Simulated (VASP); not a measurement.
# Ti in VASP: a series of runs

Ti is run at these levels: PBEsol; tasks: single point.

Program: VASP 6.6.1. These are calculated values, not measurements. Logs are shortened: lines on timing, memory, paths and dates and some standing lists are left out, and cuts for length are marked.

### 1 The cell of the first run

The cell holds a slab with vacuum, 10 atoms: a = 2.900 Å, b = 5.430 Å, c = 25.651 Å, α = 90.00°, β = 90.00°, γ = 105.49°.

### 2 Single point, PBEsol

Input file INCAR:

```
PREC     = Accurate       # precision mode
ENCUT    = 520            # plane-wave cutoff, eV
EDIFF    = 1E-7           # SCF threshold, eV
ISMEAR   = 0              # smearing method
SIGMA    = 0.1            # smearing width, eV
LREAL    = F              # projectors in reciprocal space
LASPH    = T              # aspherical terms in the spheres
NELM     = 60             # most SCF steps
ALGO     = Normal         # electronic algorithm
ISIF     = 2              # what is computed and relaxed
LWAVE    = F              # write WAVECAR
LCHARG   = F              # write CHGCAR
LDIPOL   = T            
IDIPOL   = 3            
DIPOL    = 0.5 0.5 0.500
GGA      = PS             # functional
NBANDS   = 71             # bands
ISYM     = 0            
KPAR     = 4
```

Input file KPOINTS:

```
Automatic mesh
0
Gamma
  12 7 1
```

Input file POSCAR:

```
Ti
1.0
    2.9004352002      0.0000000000      0.0000000000
   -1.4502176001      5.2332195201      0.0000000000
    0.0000000000      0.0000000000     25.6506958495
Ti
10
Direct
    0.4421949277      0.8843898553      0.2923897287
    0.7881876814      0.5763753629      0.3639794774
    0.0573862322      0.1147724644      0.3782974272
    0.4033789860      0.8067579720      0.4498871759
    0.6725775368      0.3451550735      0.4642051256
    0.0185702905      0.0371405811      0.5357948744
    0.2877688413      0.5755376826      0.5501128241
    0.6337615951      0.2675231902      0.6217025728
    0.9029601459      0.8059202917      0.6360205226
    0.2489528997      0.4979057993      0.7076102713
```

Potentials or basis: VASP PAW PBE potentials, release 64 (Ti_sv).

On the command line:

```
cat potpaw_PBE.64/Ti_sv/POTCAR > POTCAR
mpirun -np 4 vasp_std > vasp.out
```

OUTCAR:

```text
PREC = Accurate
   ENCUT = 520
   EDIFF = 1E-7
   ISMEAR = 0
   LREAL = F
   LASPH = T
   NELM = 60
   ISIF = 2
   GGA = PS
   ISYM = 0

 ion  position               nearest neighbor table
   1  0.442  0.884  0.292-   2 2.84   2 2.84   3 2.90   3 2.90
   2  0.788  0.576  0.364-   1 2.84   5 2.84   1 2.84   3 2.84   3 2.84   3 2.84   4 2.90   4 2.90

   3  0.057  0.115  0.378-   4 2.84   4 2.84   2 2.84   2 2.84   2 2.84   5 2.90   5 2.90   1 2.90
                             1 2.90
   4  0.403  0.807  0.450-   3 2.84   3 2.84   7 2.84   5 2.84   5 2.84   5 2.84   6 2.90   2 2.90
                             6 2.90   2 2.90
   5  0.673  0.345  0.464-   2 2.84   4 2.84   4 2.84   4 2.84   6 2.84   6 2.84   3 2.90   3 2.90
                             7 2.90   7 2.90
   6  0.019  0.037  0.536-   9 2.84   7 2.84   7 2.84   7 2.84   5 2.84   5 2.84   8 2.90   8 2.90
                             4 2.90   4 2.90
   7  0.288  0.576  0.550-   8 2.84   8 2.84   4 2.84   6 2.84   6 2.84   6 2.84   5 2.90   9 2.90
                             5 2.90   9 2.90
   8  0.634  0.268  0.622-   7 2.84   7 2.84   9 2.84   9 2.84   9 2.84   6 2.90   6 2.90  10 2.90
                            10 2.90
   9  0.903  0.806  0.636-  10 2.84  10 2.84   6 2.84   8 2.84   8 2.84   8 2.84   7 2.90   7 2.90

  10  0.249  0.498  0.708-   9 2.84   9 2.84   8 2.90   8 2.90

IMPORTANT INFORMATION: All symmetrisations will be switched off!
NOSYMM: (Re-)initialisation of all symmetry stuff for point group C_1.

----------------------------------------------------------------------------------------

                                     Primitive cell

  volume of cell :     389.3420

  direct lattice vectors                    reciprocal lattice vectors
     2.900435200  0.000000000  0.000000000     0.344775846  0.095543479  0.000000000
    -1.450217600  5.233219520  0.000000000     0.000000000  0.191086958  0.000000000
     0.000000000  0.000000000 25.650695849     0.000000000  0.000000000  0.038985297

  length of vectors
     2.900435200  5.430443595 25.650695849     0.357769396  0.191086958  0.038985297

  position of ions in fractional coordinates (direct lattice)
     0.442194928  0.884389855  0.292389729
     0.788187681  0.576375363  0.363979477
     0.057386232  0.114772464  0.378297427
     0.403378986  0.806757972  0.449887176
     0.672577537  0.345155074  0.464205126
     0.018570291  0.037140581  0.535794874
     0.287768841  0.575537683  0.550112824
     0.633761595  0.267523190  0.621702573
     0.902960146  0.805920292  0.636020523
     0.248952900  0.497905799  0.707610271

  ion indices of the primitive-cell ions
   primitive index   ion index
                 1           1
                 2           2
                 3           3
                 4           4
                 5           5
                 6           6
                 7           7
                 8           8
                 9           9
                10          10

----------------------------------------------------------------------------------------

 KPOINTS: Automatic mesh

Automatic generation of k-mesh.
 Grid dimensions read from file:
 generate k-points for:   12    7    1

 Generating k-lattice:

  Cartesian coordinates                     Fractional coordinates (reciprocal lattice)
     0.028731321  0.007961957  0.000000000     0.083333333 -0.000000000  0.000000000
     0.000000000  0.027298137  0.000000000     0.000000000  0.142857143  0.000000000
     0.000000000  0.000000000  0.038985297     0.000000000  0.000000000  1.000000000

  Length of vectors
     0.029814116  0.027298137  0.038985297

  Shift w.r.t. Gamma in fractional coordinates (k-lattice)
     0.000000000  0.000000000  0.000000000

 -----------------------------------------------------------------------------
|                                                                             |
|           W    W    AA    RRRRR   N    N  II  N    N   GGGG   !!!           |
|           W    W   A  A   R    R  NN   N  II  NN   N  G    G  !!!           |
|           W    W  A    A  R    R  N N  N  II  N N  N  G       !!!           |
|           W WW W  AAAAAA  RRRRR   N  N N  II  N  N N  G  GGG   !            |
|           WW  WW  A    A  R   R   N   NN  II  N   NN  G    G                |
|           W    W  A    A  R    R  N    N  II  N    N   GGGG   !!!           |
|                                                                             |
|     Your reciprocal lattice and k-lattice belong to different lattice       |
[... 12 lines left out ...]
 Subroutine IBZKPT returns following result:
 ===========================================

 Found     43 irreducible k-points:

 Following reciprocal coordinates:
            Coordinates               Weight
  0.000000  0.000000  0.000000      1.000000
  0.083333  0.000000  0.000000      2.000000
  0.166667 -0.000000  0.000000      2.000000
  0.250000  0.000000  0.000000      2.000000
  0.333333  0.000000  0.000000      2.000000
  0.416667 -0.000000  0.000000      2.000000
[... 16 lines left out ...]
  0.250000  0.285714  0.000000      2.000000
  0.333333  0.285714  0.000000      2.000000
 [... further k-points ...]
   k-points           NKPTS =     43   k-points in BZ     NKDIM =     43   number of bands    NBANDS=     71
   number of dos      NEDOS =    301   number of ions     NIONS =     10
   total plane-waves  NPLWV = 184320
   dimension x,y,z NGX =    24 NGY =   40 NGZ =  192
   dimension x,y,z NGXF=    48 NGYF=   80 NGZF=  384
   ions per type =              10
   NGX,Y,Z   is equivalent  to a cutoff of  13.76, 12.25, 12.44 a.u.
   NGXF,Y,Z  is equivalent  to a cutoff of  27.51, 24.49, 24.89 a.u.
 SYSTEM =  unknown system
   PREC   = accura    normal or accurate (medium, high low for compatibility)
   ISTART =      0    job   : 0-new  1-cont  2-samecut
   ICHARG =      2    charge: 1-file 2-atom 10-const
   ISPIN  =      1    spin polarized calculation?
   LNONCOLLINEAR =      F non collinear calculations
   LSORBIT =      F    spin-orbit coupling
   LASPH  =      T    aspherical Exc in radial PAW
   ENCUT  =  520.0 eV  38.22 Ry    6.18 a.u.   5.39 10.10 47.69*2*pi/ulx,y,z
   NELM   =     60;   NELMIN=  2; NELMDL= -5     # of ELM steps
   EDIFF  = 0.1E-06   stopping-criterion for ELM
   LREAL  =      F    real-space projection
   EDIFFG = 0.1E-05   stopping-criterion for IOM
   NSW    =      0    number of steps for IOM
   IBRION =     -1    ionic relax: 0-MD 1-quasi-New 2-CG
   NFREE  =      0    steps in history (QN), initial steepest desc. (CG)
   ISIF   =      2    stress and relaxation
   ISYM   =      0    0-nonsym 1-usesym 2-fastsym
   POTIM  = 0.5000    time-step for ionic-motion
   TEBEG  =    0.0;   TEEND  =   0.0 temperature during run
   PSTRESS=    0.0 pullay stress
   NELECT =     120.0000    total number of electrons
   NUPDOWN=      -1.0000    fix difference up-down
   EMIN   =  10.00;   EMAX   =-10.00  energy-range for DOS
   EFERMI =   0.00;   METHOD = LEGACY
   ISMEAR =     0;   SIGMA  =   0.10  broadening in eV -4-tet -1-fermi 0-gaus
   EFERMI_NEDOS =   21; number of points for ismear=-14 and -15
   IALGO  =     38    algorithm
   IMIX   =      4    mixing-type and parameters
     AMIX     =   0.40;   BMIX     =  1.00
     AMIX_MAG =   1.60;   BMIX_MAG =  1.00
  volume/ion in A,a.u.               =      38.93       262.74
  Fermi-wavevector in a.u.,A,eV,Ry     =   1.105838  2.089731 16.638259  1.222878
  Thomas-Fermi vector in A             =   2.242331
   LORBIT       =      0    0 simple, 1 ext, 2 COOP (PROOUT), +10 PAW based schemes
   GGA     = PS    functional components
   LHFCALC =     F    Hartree Fock is set to
   AEXX    =    0.0000 exact exchange contribution
   IVDW    =     0    specifies the selected vdW correction
   LEPSILON=     F    determine dielectric tensor
   LRPA    =     F    only Hartree local field effects (RPA)
 non-spin polarized calculation
 Gauss-broadening in eV      SIGMA  =   0.10
  energy-cutoff  :      520.00
  volume of cell :      389.34
 maximum number of plane-waves:     10542
 NGX is ok and might be reduce to    24

 dipolmoment           0.000000      0.000000      0.000261 electrons x Angstroem

 number of electron     120.0000000 magnetization

 dipolmoment           0.000000      0.000000     -0.000013 electrons x Angstroem

 Free energy of the ion-electron system (eV)
  ---------------------------------------------------
  ext. energy  EPLUGINS =         0.00000000
  ---------------------------------------------------
  free energy    TOTEN  =       -77.90167345 eV

  energy without entropy =      -77.81928206  energy(sigma->0) =      -77.86047776

 E-fermi :   1.9305     XC(G=0):  -6.1034

 val. band max:        1.9287496604   @ k =   0.1667  -0.0000   0.0000
 cond. band min:       1.9311314554   @ k =   0.0833   0.0000   0.0000
 fundamental gap:      0.0023817950
 Fermi energy:         1.9305046543

 k-point     1 :       0.0000    0.0000    0.0000
  band No.  band energies     occupation
      1     -55.0027      2.00000
      2     -55.0026      2.00000
      3     -54.6091      2.00000
      4     -54.5690      2.00000
      5     -54.5171      2.00000
      6     -54.4874      2.00000
[... 1765 lines left out ...]
     70       2.6761      0.00000
     71       2.7678      0.00000

 [... further k-points ...]

------------------------ aborting loop because EDIFF is reached ----------------------------------------

 vacuum level on the upper side and lower side of the slab       (xc-potential included)        -0.154        -0.160

  FORCE on cell =-STRESS in cart. coord.  units (eV):
  Direction    XX          YY          ZZ          XY          YZ          ZX
  --------------------------------------------------------------------------------------
  -------------------------------------------------------------------------------------
  Total       -4.9329954     -6.0536420     -5.7867905      0.0018559     -0.6069006     -0.0002806
  in kB      -20.2997188    -24.9112800    -23.8131623      0.0076372     -2.4974503     -0.0011549
  external PRESSURE =     -23.0080537 kB  Pullay stress =       0.0000000 kB

 VOLUME and BASIS-vectors are now :
 -----------------------------------------------------------------------------
  energy-cutoff  :      520.00
  volume of cell :      389.34
      direct lattice vectors                 reciprocal lattice vectors
     2.900435200  0.000000000  0.000000000     0.344775846  0.095543479  0.000000000
    -1.450217600  5.233219520  0.000000000     0.000000000  0.191086958  0.000000000
     0.000000000  0.000000000 25.650695849     0.000000000  0.000000000  0.038985297

 POSITION                                       TOTAL-FORCE (eV/Angst)
 -----------------------------------------------------------------------------------
      0.00000      4.62821      7.50000         0.000211      0.014644      1.151358
      1.45022      3.01630      9.33633        -0.000529      0.440723     -0.531252
      0.00000      0.60063      9.70359         0.000249     -0.413703     -0.427731
      0.00000      4.22194     11.53992        -0.000354     -0.060542     -0.019922
      1.45022      1.80627     11.90718         0.000971      0.062266     -0.057781
     -0.00000      0.19436     13.74351        -0.000887     -0.062511      0.057903
      0.00000      3.01192     14.11078         0.000311      0.060563      0.019790
      1.45022      1.40001     15.94710        -0.000352      0.414104      0.427482
      1.45022      4.21756     16.31437         0.000492     -0.440412      0.531430
      0.00000      2.60565     18.15070        -0.000112     -0.015132     -1.151276
 -----------------------------------------------------------------------------------
    total drift:                               -0.000261     -0.000294     -0.000683

  FREE ENERGIE OF THE ION-ELECTRON SYSTEM (eV)
  ---------------------------------------------------
  free  energy   TOTEN  =       -77.9016734548 eV

  energy  without entropy=      -77.8192820607  energy(sigma->0) =      -77.86047776

 vacuum level on the upper side and lower side of the slab         4.965         4.960
```

It took 13 min on 4 MPI ranks of AMD EPYC 9R45 (Zen 5), shared host; peak memory 0.94 GiB.

Results:

- Free energy: -77.9017 eV
- Largest force: 1.151 eV/Å
- Band gap on the k mesh: zero (bands 60 and 61 overlap by 0.49 eV)

Forces in eV/Å, atoms in the order of the input:
```
Ti   0.000  0.015  1.151
Ti  -0.001  0.441 -0.531
Ti   0.000 -0.414 -0.428
Ti   0.000 -0.061 -0.020
Ti   0.001  0.062 -0.058
Ti  -0.001 -0.063  0.058
Ti   0.000  0.061  0.020
Ti   0.000  0.414  0.427
Ti   0.000 -0.440  0.531
Ti   0.000 -0.015 -1.151
```

Caveat: the PAW data sets were made with another functional, which shifts forces and pressure a little.

### 3 Single point, PBEsol

Input file INCAR:

```
PREC = Accurate
ENCUT = 520
EDIFF = 1E-6
ISMEAR = 0
SIGMA = 0.1
LREAL = F
LASPH = T
NELM = 100
ALGO = Normal
ISIF = 2
LWAVE = F
LCHARG = F
LDIPOL = T
IDIPOL = 3
DIPOL = 0.5 0.5 0.500
GGA = PS
NBANDS = 71
ISYM = 0
KPAR = 4
```

KPOINTS is that of step 2.

Input file POSCAR:

```
Ti
1.0
    2.9004352002      0.0000000000      0.0000000000
   -1.4502176001      5.2332195201      0.0000000000
    0.0000000000      0.0000000000     25.6506958495
Ti
10
Direct
    0.4822974766      0.9700784807      0.3249545291
    0.7567523374      0.5149870631      0.3394224207
    0.0894622732      0.1836437494      0.4059886250
    0.3627793016      0.7250412507      0.4207921949
    0.7105466607      0.4220527504      0.4934360469
   -0.0193973521     -0.0397549080      0.5065644159
    0.3283708368      0.6572579823      0.5792083331
    0.6016846656      0.1986502280      0.5940112036
    0.9343952578      0.8673083791      0.6605775033
    0.2088476790      0.4122132971      0.6750447276
```

Potentials or basis: VASP PAW PBE potentials, release 64 (Ti_sv).

On the command line:

```
cat potpaw_PBE.64/Ti_sv/POTCAR > POTCAR
mpirun -np 4 vasp_std > vasp.out
```

Wall time 11 min (4 MPI ranks of AMD EPYC 9R45 (Zen 5), shared host); peak memory 0.94 GiB.

Results (log left out):

- Free energy: -79.4450 eV
- Largest force: 0.023 eV/Å
- Band gap on the k mesh: zero (bands 60 and 61 overlap by 0.39 eV)

Forces in eV/Å, atoms in the order of the input:
```
Ti   0.001  0.003  0.023
Ti   0.001  0.000  0.016
Ti   0.001 -0.002 -0.008
Ti  -0.002 -0.001 -0.010
Ti  -0.002  0.008  0.000
Ti   0.002 -0.009  0.000
Ti   0.001  0.001  0.010
Ti  -0.001  0.002  0.008
Ti  -0.001  0.001 -0.016
Ti   0.000 -0.003 -0.023
```

Levels at points of the mesh, in eV from the Fermi level:
```tsv
k point	band 58	band 59	band 60	band 61	band 62	band 63
(0.00, 0.00, 0.00)	0.02	0.04	0.22	0.35	0.68	0.70
(0.50, 0.00, 0.00)	-0.52	-0.34	-0.04	0.05	0.13	0.36
```

Caveat: the PAW data sets were made with another functional, which shifts forces and pressure a little.

### 4 Single point, PBEsol (atoms taken out)

Input file INCAR:

```
PREC = Accurate
ENCUT = 450
EDIFF = 1E-6
ISMEAR = 0
SIGMA = 0.1
LREAL = False
LASPH = True
NELM = 300
ALGO = Normal
ISIF = 2
LWAVE = False
LCHARG = False
LDIPOL = True
IDIPOL = 3
DIPOL = 0.5 0.5 0.500
GGA = PS
ISYM = 0
NBANDS = 45
GGA_COMPAT = False
NELMDL = -8
AMIX = 0.1
BMIX = 1E-4
AMIX_MAG = 0.4
BMIX_MAG = 1E-4
KPAR = 4
```

Input file KPOINTS:

```
regular mesh
0
Gamma
  12 7 1
```

Input file POSCAR:

```
Ti
1.0
    2.9004352002      0.0000000000      0.0000000000
   -1.4502176001      5.2332195201      0.0000000000
    0.0000000000      0.0000000000     21.2435113601
Ti
6
Direct
    0.4421949277      0.8843898553      0.3530489792
    0.7881876814      0.5763753629      0.4394907561
    0.0573862322      0.1147724644      0.4567791115
    0.4033789860      0.8067579720      0.5432208885
    0.6725775368      0.3451550735      0.5605092439
    0.0185702905      0.0371405811      0.6469510208
```

On the command line:

```
cat potpaw_PBE.64/Ti_sv/POTCAR > POTCAR
mpirun -np 4 vasp_std > vasp.out
```

It took 8 min on 4 MPI ranks of AMD EPYC 7R43 (Zen 3), shared host; peak memory 0.52 GiB.

The run converged. Its results:

```yaml
Free_energy: -44.5244 eV
Largest_force: 1.180 eV/Å
Band_gap_on_the_k_mesh: zero (bands 36 and 37 overlap by 0.54 eV)
```

Forces in eV/Å, atoms in the order of the input:
```
Ti   0.000  0.049  1.177
Ti   0.000  0.435 -0.431
Ti   0.001 -0.350 -0.346
Ti   0.000  0.351  0.347
Ti   0.000 -0.435  0.432
Ti  -0.001 -0.049 -1.179
```

Levels at points of the mesh, in eV from the Fermi level:
```
           k point  band 35  band 36  band 37  band 38  band 39  band 40
(0.00, 0.00, 0.00)     0.01     0.07     0.29     0.44     0.65     0.95
(0.50, 0.00, 0.00)    -0.44    -0.29    -0.28     0.33     0.50     0.54
```

Caveat: the cell differs from its parent crystal (atoms taken out); the PAW data sets were made with another functional, which shifts forces and pressure a little.

### 5 Overview

| cell | cutoff (eV) | second try | gap on the mesh (eV) | largest force (eV/Å) |
| --- | --- | --- | --- | --- |
| a = 2.900, b = 5.430, c = 25.651 Å, angles 90.0, 90.0, 105.5°, 10 atoms, atomic positions A | 520 | - | none | 1.15 |
| a = 2.900, b = 5.430, c = 25.651 Å, angles 90.0, 90.0, 105.5°, 10 atoms, atomic positions B | 520 | - | none | 0.02 |
| a = 2.900, b = 5.430, c = 21.244 Å, angles 90.0, 90.0, 105.5°, 6 atoms, atomic positions C | 450 | not_converged | none | 1.18 |

Alike in all rows: task single point; level PBEsol; potentials or basis VASP PAW PBE potentials, release 64 (Ti_sv); no spin polarisation; k mesh 12 × 7 × 1; smearing gaussian 0.1 eV.

Caveats: the PAW data sets were made with another functional, which shifts forces and pressure a little.

Absolute energies hang on the potentials; compare differences alone.
